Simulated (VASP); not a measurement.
# TaS2 (r_r2.a) in VASP: single point with PBEsol+D4

Aim: the single point of TaS2 (r_r2.a) with PBEsol+D4.

Everything below comes from runs of VASP 6.6.1. Logs are shortened: lines on timing, memory, paths and dates and some standing lists are left out, and cuts for length are marked.

## Step 1: The cell of the first run

The cell holds a slab with vacuum, 3 atoms: a = 3.238 Å, b = 3.238 Å, c = 24.520 Å, α = 90.00°, β = 90.00°, γ = 120.00°.

## Step 2: Single point, PBEsol+D4

Contents of INCAR:

```
SYSTEM = TaS2
ALGO = Normal
DIPOL = 0.5 0.5 0.365
EDIFF = 1E-6
ENCUT = 400
GGA = PS
GGA_COMPAT = .FALSE.
IDIPOL = 3
ISIF = 2
ISMEAR = 0
IVDW = 13
LASPH = .TRUE.
LCHARG = .FALSE.
LDIPOL = .TRUE.
LREAL = .FALSE.
LWAVE = .FALSE.
NBANDS = 18
NELM = 120
NELMDL = -8
PREC = Accurate
SIGMA = 0.04
```

Contents of KPOINTS:

```
k-points
0
G
  12 12 1
  0 0 0
```

Contents of POSCAR:

```
TaS2
1.0
    3.2376258951      0.0000000000      0.0000000000
   -1.6188129476      2.8038662731      0.0000000000
    0.0000000000      0.0000000000     24.5200000000
S Ta
2 1
Direct
    0.6666666667      0.3333333333      0.3011965866
    0.6666666667      0.3333333333      0.4296545942
    0.3333333333      0.6666666667      0.3656248408
```

Potentials or basis: VASP PAW PBE potentials, release 64 (S, Ta_pv).

Command:

```sh
$ cat potpaw_PBE.64/S/POTCAR potpaw_PBE.64/Ta_pv/POTCAR > POTCAR
$ mpirun -np 1 vasp_std > vasp.out
```

OUTCAR:

```text
SYSTEM = TaS2
   EDIFF = 1E-6
   ENCUT = 400
   GGA = PS
   ISIF = 2
   ISMEAR = 0
   IVDW = 13
   LASPH = .TRUE.
   LREAL = .FALSE.
   NELM = 120
   NELMDL = -8
   PREC = Accurate

 ion  position               nearest neighbor table
   1  0.667  0.333  0.301-   3 2.45   3 2.45   3 2.45
   2  0.667  0.333  0.430-   3 2.44   3 2.44   3 2.44
   3  0.333  0.667  0.366-   2 2.44   2 2.44   2 2.44   1 2.45   1 2.45   1 2.45

  LATTYP: Found a hexagonal cell.
 ALAT       =     3.2376258951
 C/A-ratio  =     7.5734506686

  Lattice vectors:

 A1 = (   3.2376258951,   0.0000000000,   0.0000000000)
 A2 = (  -1.6188129476,   2.8038662731,   0.0000000000)
 A3 = (   0.0000000000,   0.0000000000,  24.5200000000)

Analysis of symmetry for initial positions (statically):
=====================================================================
 Subroutine PRICEL returns:
 Original cell was already a primitive cell.

 Routine SETGRP: Setting up the symmetry group for a
 hexagonal supercell.

 Subroutine GETGRP returns: Found  6 space group operations
 (whereof  6 operations were pure point group operations)
 out of a pool of 24 trial point group operations.

The static configuration has the point symmetry C_3v.

Analysis of symmetry for dynamics (positions and initial velocities):
=====================================================================
 Subroutine PRICEL returns:
 Original cell was already a primitive cell.

 Routine SETGRP: Setting up the symmetry group for a
 hexagonal supercell.

 Subroutine GETGRP returns: Found  6 space group operations
 (whereof  6 operations were pure point group operations)
 out of a pool of 24 trial point group operations.

The dynamic configuration has the point symmetry C_3v.

 Subroutine INISYM returns: Found  6 space group operations
 (whereof  6 operations are pure point group operations),
 and found     1 'primitive' translations

----------------------------------------------------------------------------------------

                                     Primitive cell

  volume of cell :     222.5894

  direct lattice vectors                    reciprocal lattice vectors
     3.237625895  0.000000000  0.000000000     0.308868298  0.178325195  0.000000000
    -1.618812948  2.803866273  0.000000000     0.000000000  0.356650390  0.000000000
     0.000000000  0.000000000 24.520000000     0.000000000  0.000000000  0.040783034

  length of vectors
     3.237625895  3.237625895 24.520000000     0.356650390  0.356650390  0.040783034

  position of ions in fractional coordinates (direct lattice)
     0.666666667  0.333333333  0.301196587
     0.666666667  0.333333333  0.429654594
     0.333333333  0.666666667  0.365624841

  ion indices of the primitive-cell ions
   primitive index   ion index
                 1           1
                 2           2
                 3           3

----------------------------------------------------------------------------------------

 KPOINTS: k-points

Automatic generation of k-mesh.
 Grid dimensions read from file:
 generate k-points for:   12   12    1

 Generating k-lattice:

  Cartesian coordinates                     Fractional coordinates (reciprocal lattice)
     0.025739025  0.014860433  0.000000000     0.083333333  0.000000000  0.000000000
     0.000000000  0.029720866  0.000000000     0.000000000  0.083333333  0.000000000
     0.000000000  0.000000000  0.040783034     0.000000000  0.000000000  1.000000000

  Length of vectors
     0.029720866  0.029720866  0.040783034

  Shift w.r.t. Gamma in fractional coordinates (k-lattice)
     0.000000000  0.000000000  0.000000000

 Subroutine IBZKPT returns following result:
 ===========================================

 Found     19 irreducible k-points:

 Following reciprocal coordinates:
            Coordinates               Weight
  0.000000  0.000000  0.000000      1.000000
  0.083333  0.000000  0.000000      6.000000
  0.166667  0.000000  0.000000      6.000000
  0.250000  0.000000  0.000000      6.000000
  0.333333  0.000000  0.000000      6.000000
  0.416667  0.000000  0.000000      6.000000
[... 11 lines left out ...]
  0.333333  0.250000  0.000000     12.000000
  0.333333  0.333333  0.000000      2.000000
   k-points           NKPTS =     19   k-points in BZ     NKDIM =     19   number of bands    NBANDS=     18
   number of dos      NEDOS =    301   number of ions     NIONS =      3
   total plane-waves  NPLWV =  92160
   dimension x,y,z NGX =    24 NGY =   24 NGZ =  160
   dimension x,y,z NGXF=    48 NGYF=   48 NGZF=  320
   ions per type =               2   1
   NGX,Y,Z   is equivalent  to a cutoff of  12.32, 12.32, 10.85 a.u.
   NGXF,Y,Z  is equivalent  to a cutoff of  24.65, 24.65, 21.70 a.u.
 SYSTEM =  TaS2
   PREC   = accura    normal or accurate (medium, high low for compatibility)
   ISTART =      0    job   : 0-new  1-cont  2-samecut
   ICHARG =      2    charge: 1-file 2-atom 10-const
   ISPIN  =      1    spin polarized calculation?
   LNONCOLLINEAR =      F non collinear calculations
   LSORBIT =      F    spin-orbit coupling
   LASPH  =      T    aspherical Exc in radial PAW
   ENCUT  =  400.0 eV  29.40 Ry    5.42 a.u.   5.28  5.28 39.99*2*pi/ulx,y,z
   NELM   =    120;   NELMIN=  2; NELMDL= -8     # of ELM steps
   EDIFF  = 0.1E-05   stopping-criterion for ELM
   LREAL  =      F    real-space projection
   EDIFFG = 0.1E-04   stopping-criterion for IOM
   NSW    =      0    number of steps for IOM
   IBRION =     -1    ionic relax: 0-MD 1-quasi-New 2-CG
   NFREE  =      0    steps in history (QN), initial steepest desc. (CG)
   ISIF   =      2    stress and relaxation
   ISYM   =      2    0-nonsym 1-usesym 2-fastsym
   POTIM  = 0.5000    time-step for ionic-motion
   TEBEG  =    0.0;   TEEND  =   0.0 temperature during run
   PSTRESS=    0.0 pullay stress
   NELECT =      23.0000    total number of electrons
   NUPDOWN=      -1.0000    fix difference up-down
   EMIN   =  10.00;   EMAX   =-10.00  energy-range for DOS
   EFERMI =   0.00;   METHOD = LEGACY
   ISMEAR =     0;   SIGMA  =   0.04  broadening in eV -4-tet -1-fermi 0-gaus
   EFERMI_NEDOS =   21; number of points for ismear=-14 and -15
   IALGO  =     38    algorithm
   IMIX   =      4    mixing-type and parameters
     AMIX     =   0.40;   BMIX     =  1.00
     AMIX_MAG =   1.60;   BMIX_MAG =  1.00
  volume/ion in A,a.u.               =      74.20       500.70
  Fermi-wavevector in a.u.,A,eV,Ry     =   0.768215  1.451715  8.029531  0.590154
  Thomas-Fermi vector in A             =   1.868939
   LORBIT       =      0    0 simple, 1 ext, 2 COOP (PROOUT), +10 PAW based schemes
   GGA     = PS    functional components
   LHFCALC =     F    Hartree Fock is set to
   AEXX    =    0.0000 exact exchange contribution
   IVDW    =    13    specifies the selected vdW correction
   LEPSILON=     F    determine dielectric tensor
   LRPA    =     F    only Hartree local field effects (RPA)
 non-spin polarized calculation
 Gauss-broadening in eV      SIGMA  =   0.04
  energy-cutoff  :      400.00
  volume of cell :      222.59
 maximum number of plane-waves:      4069
 NGX is ok and might be reduce to    24
   NGX = 11   NGY = 11   NGZ = 79

 dipolmoment           0.000000      0.000000      0.000312 electrons x Angstroem

 number of electron      23.0000003 magnetization

 dipolmoment           0.000000      0.000000     -0.001179 electrons x Angstroem

 Free energy of the ion-electron system (eV)
  ---------------------------------------------------
  ext. energy  EPLUGINS =         0.00000000
  ---------------------------------------------------
  free energy    TOTEN  =       -24.56158933 eV

  energy without entropy =      -24.55966382  energy(sigma->0) =      -24.56062657

 E-fermi :  -3.2261     XC(G=0):  -3.0903

 val. band max:       -3.2481726211   @ k =   0.2500   0.0000   0.0000
 cond. band min:      -3.0938357165   @ k =   0.3333   0.1667   0.0000
 fundamental gap:      0.1543369046
 Fermi energy:        -3.2260867065

 k-point     1 :       0.0000    0.0000    0.0000
  band No.  band energies     occupation
      1     -37.4623      2.00000
      2     -37.2754      2.00000
      3     -37.2754      2.00000
      4     -17.4068      2.00000
      5     -15.7776      2.00000
      6      -9.0271      2.00000
[... 10 lines left out ...]
     17       1.8925      0.00000
     18       2.4782      0.00000

 k-point     2 :       0.0833    0.0000    0.0000
  band No.  band energies     occupation
      1     -37.4569      2.00000
      2     -37.3039      2.00000
      3     -37.2819      2.00000
      4     -17.2950      2.00000
      5     -15.7424      2.00000
      6      -8.8925      2.00000
[... 10 lines left out ...]
     17       2.3108      0.00000
     18       2.6151      0.00000

 k-point     3 :       0.1667    0.0000    0.0000
  band No.  band energies     occupation
      1     -37.4421      2.00000
      2     -37.3808      2.00000
      3     -37.2994      2.00000
      4     -16.9782      2.00000
      5     -15.6428      2.00000
      6      -8.5280      2.00000
[... 10 lines left out ...]
     17       2.8914      0.00000
     18       3.0056      0.00000

 k-point     4 :       0.2500    0.0000    0.0000
  band No.  band energies     occupation
      1     -37.4840      2.00000
      2     -37.4217      2.00000
      3     -37.3232      2.00000
      4     -16.5122      2.00000
      5     -15.4971      2.00000
      6      -8.1480      2.00000
[... 270 lines left out ...]
      4     -15.4122      2.00000
      5     -15.1374      2.00000
      6      -8.3556      2.00000
[... 10 lines left out ...]
     17       4.1565      0.00000
     18       5.1219      0.00000

 k-point    18 :       0.3333    0.2500    0.0000
  band No.  band energies     occupation
      1     -37.6145      2.00000
      2     -37.4896      2.00000
      3     -37.3734      2.00000
      4     -15.1781      2.00000
      5     -15.0542      2.00000
      6      -8.3221      2.00000
[... 10 lines left out ...]
     17       3.6928      0.00000
     18       4.9852      0.00000

 k-point    19 :       0.3333    0.3333    0.0000
  band No.  band energies     occupation
      1     -37.5835      2.00000
      2     -37.5378      2.00000
      3     -37.3707      2.00000
      4     -15.0942      2.00000
      5     -15.0173      2.00000
      6      -8.3756      2.00000
[... 10 lines left out ...]
     17       3.9655      0.00000
     18       4.3996      0.00000

------------------------ aborting loop because EDIFF is reached ----------------------------------------

 vacuum level on the upper side and lower side of the slab       (xc-potential included)        -0.020         0.003

  DFT-D4 for vdW energy calculation

  Edisp (eV):   -0.38004

  FORCE on cell =-STRESS in cart. coord.  units (eV):
  Direction    XX          YY          ZZ          XY          YZ          ZX
  --------------------------------------------------------------------------------------
  -------------------------------------------------------------------------------------
  Total       1.51297     1.51297     0.04198    -0.00000     0.00000     0.00000
  in kB      10.89020    10.89020     0.30218    -0.00000     0.00000     0.00000
  external pressure =        7.36 kB  Pullay stress =        0.00 kB

 VOLUME and BASIS-vectors are now :
 -----------------------------------------------------------------------------
  energy-cutoff  :      400.00
  volume of cell :      222.59
      direct lattice vectors                 reciprocal lattice vectors
     3.237625895  0.000000000  0.000000000     0.308868298  0.178325195  0.000000000
    -1.618812948  2.803866273  0.000000000     0.000000000  0.356650390  0.000000000
     0.000000000  0.000000000 24.520000000     0.000000000  0.000000000  0.040783034

 POSITION                                       TOTAL-FORCE (eV/Angst)
 -----------------------------------------------------------------------------------
      1.61881      0.93462      7.38534        -0.000000      0.000000      0.042390
      1.61881      0.93462     10.53513        -0.000000     -0.000000      0.082266
     -0.00000      1.86924      8.96512         0.000000      0.000000     -0.124656
 -----------------------------------------------------------------------------------
    total drift:                               -0.000000      0.000000     -0.000374

  FREE ENERGIE OF THE ION-ELECTRON SYSTEM (eV)
  ---------------------------------------------------
  free  energy   TOTEN  =       -24.9416335397 eV

  energy  without entropy=      -24.9397080256  energy(sigma->0) =      -24.94067078

 vacuum level on the upper side and lower side of the slab         2.653         2.693
```

Wall time 2.9 min (1 thread of Intel Xeon 8259CL, shared host); peak memory 0.29 GiB.

Results:

- Free energy: -24.9416 eV
- Largest force: 0.125 eV/Å
- Dispersion energy per atom: -0.127 eV

Forces on the atoms (eV/Å):
```
S    0.000  0.000  0.042
S    0.000  0.000  0.082
Ta   0.000  0.000 -0.125
```

Caveat: the PAW data sets were made with another functional, which shifts forces and pressure a little; spin-orbit coupling is left out, which moves the levels of the heavy elements.
